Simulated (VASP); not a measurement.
CaIrC4N4: single point with PBE

Crystal: CaIrC4N4.

```
CELL_PARAMETERS angstrom
6.56263 0.00000 0.00000
0.00000 6.56263 0.00000
0.00000 0.00000 6.56263
ATOMIC_POSITIONS crystal
Ca 0.00000 0.00000 0.00000
Ir 0.50000 0.50000 0.50000
C 0.21956 0.21956 0.21956
C 0.21956 0.78044 0.78044
C 0.78044 0.21956 0.78044
C 0.78044 0.78044 0.21956
N 0.32290 0.32290 0.32290
N 0.32290 0.67710 0.67710
N 0.67710 0.32290 0.67710
N 0.67710 0.67710 0.32290
```

| Item | Value |
| --- | --- |
| Program | VASP 6.6.1 |
| Task | single point |
| Functional | PBE |
| Potentials or basis | VASP PAW PBE potentials, release 64 (Ca_sv, Ir, C, N) |
| Cutoff | 520 eV |
| k mesh | 4 × 4 × 4 |
| Occupations | gaussian, width 0.02 eV |
| Spin | collinear spin |
| Starting moments | [0.0, 1.39, 0.0, 0.0, 0.0, 0.0, 0.0, 0.0, 0.0, 0.0] μB |

```json
{
  "Pressure": "0.3 GPa",
  "Largest force": "0.318 eV/Å",
  "Band gap on the k mesh": "1.15 eV",
  "Net moment": "3.00 μB per cell",
  "Site moments": "Ca +0.01; Ir +1.94; C +0.08; N +0.04 μB",
  "Valence electrons inside the program's atomic spheres": "Ca 8.10; Ir 8.12; C 2.56; N 3.89"
}
```

Forces in eV/Å, atoms in the order of the input:
```
Ca   0.000  0.000  0.000
Ir   0.000  0.000  0.000
C   -0.184 -0.184 -0.184
C   -0.184  0.184  0.184
C    0.184 -0.184  0.184
C    0.184  0.184 -0.184
N    0.170  0.170  0.170
N    0.170 -0.170 -0.170
N   -0.170  0.170 -0.170
N   -0.170 -0.170  0.170
```

Levels at points of the mesh, in eV from the valence-band top:
Spin up:
| k point | band 26 | band 27 | band 28 | band 29 | band 30 | band 31 | band 32 | band 33 |
| --- | --- | --- | --- | --- | --- | --- | --- | --- |
| (0.00, 0.00, 0.00) | -1.23 | -0.07 | -0.07 | -0.07 | 3.70 | 3.70 | 3.81 | 3.81 |
| (0.50, 0.00, 0.00) | -1.12 | -0.09 | -0.03 | -0.03 | 3.36 | 3.65 | 3.73 | 3.83 |
| (0.50, 0.50, 0.00) | -1.08 | -0.11 | 0.00 | 0.00 | 3.58 | 3.61 | 3.62 | 3.62 |
| (0.50, 0.50, 0.50) | -1.12 | -0.04 | -0.04 | -0.04 | 3.77 | 3.77 | 3.77 | 3.90 |
Spin down:
| k point | band 22 | band 23 | band 24 | band 25 | band 26 | band 27 | band 28 | band 29 | band 30 | band 31 |
| --- | --- | --- | --- | --- | --- | --- | --- | --- | --- | --- |
| (0.00, 0.00, 0.00) | -2.97 | -2.97 | -2.97 | -0.63 | -0.63 | 1.16 | 1.16 | 1.16 | 3.80 | 3.80 |
| (0.50, 0.00, 0.00) | -3.07 | -2.97 | -2.97 | -0.58 | -0.51 | 1.18 | 1.24 | 1.24 | 3.44 | 3.85 |
| (0.50, 0.50, 0.00) | -3.03 | -3.03 | -3.02 | -0.55 | -0.48 | 1.15 | 1.30 | 1.30 | 3.69 | 3.71 |
| (0.50, 0.50, 0.50) | -3.02 | -3.02 | -3.02 | -0.54 | -0.54 | 1.24 | 1.24 | 1.24 | 3.95 | 3.95 |

Run time: 3.3 min on 1 thread of Intel(R) Xeon(R) 6975P-C (Granite Rapids), on a shared host, peak memory 0.56 GiB.

Caveat: spin-orbit coupling is left out, which moves the levels of the heavy elements. A k mesh can miss the band edges.
